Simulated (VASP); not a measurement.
Wanted: the native input for a VASP 6.6.1 run.

| Property | Result |
| --- | --- |
| Task | single point |
| Functional | r2SCAN |
| Potentials or basis | VASP PAW PBE potentials, release 64 (Al, N, Ga_d) |
| Cutoff | 660 eV |
| k mesh | 4 × 4 × 4 |
| Occupations | gaussian, width 0.01 eV |
| Spin | no spin polarisation |
| Dipole correction | no |
| Further INCAR settings | ALGO = Normal; EDIFF = 1e-06; NBANDS = 21 |

Crystal: AlGaN2.

```xyz
4
Lattice="2.9226 0.0000 0.0000 0.0000 2.9226 0.0000 0.0000 0.0000 4.1372" Properties=species:S:1:pos:R:3 pbc="T T T"
Al    0.0000    0.0000    0.0000
N     0.0000    0.0000    2.0686
N     1.4613    1.4613    0.0000
Ga    1.4613    1.4613    2.0686
```

These files were run (other wordings do the same):

POSCAR

```
AlGaN2
1.0
    2.9225650159      0.0000000000      0.0000000000
    0.0000000000      2.9225650159      0.0000000000
    0.0000000000      0.0000000000      4.1372293906
Al N Ga
1 2 1
Direct
    0.0000000000      0.0000000000      0.0000000000
    0.0000000000      0.0000000000      0.5000000000
    0.5000000000      0.5000000000      0.0000000000
    0.5000000000      0.5000000000      0.5000000000
```

INCAR.step1

```
PREC = Accurate ; ENCUT = 660
ISMEAR = 0 ; SIGMA = 0.01
LREAL = F ; LASPH = T
NELM = 120 ; NBANDS = 21
GGA = PE ; ALGO = Normal
EDIFF = 1E-5 ; LWAVE = T
LCHARG = F ; GGA_COMPAT = F
```

INCAR.step2

```
PREC = Accurate ; ENCUT = 660
EDIFF = 1E-6 ; ISMEAR = 0
SIGMA = 0.01 ; LREAL = F
LASPH = T ; NELM = 120
ALGO = Normal ; ISIF = 2
LWAVE = F ; LCHARG = F
METAGGA = R2SCAN ; LMIXTAU = T
NBANDS = 21 ; ISTART = 1
GGA_COMPAT = F
```

KPOINTS

```
regular mesh
0
Gamma
  4 4 4
```

Potentials or basis: VASP PAW PBE potentials, release 64 (Al, N, Ga_d).

Command:

```sh
$ cat potpaw_PBE.64/Al/POTCAR potpaw_PBE.64/N/POTCAR potpaw_PBE.64/Ga_d/POTCAR > POTCAR
$ cp INCAR.step1 INCAR
$ mpirun -np 1 vasp_std > vasp.out
$ cp INCAR.step2 INCAR
$ mpirun -np 1 vasp_std > vasp.out
```

Results of the run:

- Pressure: 0.4 GPa
- Band gap on the k mesh: 1.70 eV (least direct gap 2.90 eV)

Caveat: the k points lie up to 0.54 Å⁻¹ apart; the PAW data sets were made with another functional, which shifts forces and pressure a little.

Wall time 99 s on 1 thread of Intel Xeon 8259CL, on a shared host, peak memory 0.17 GiB.
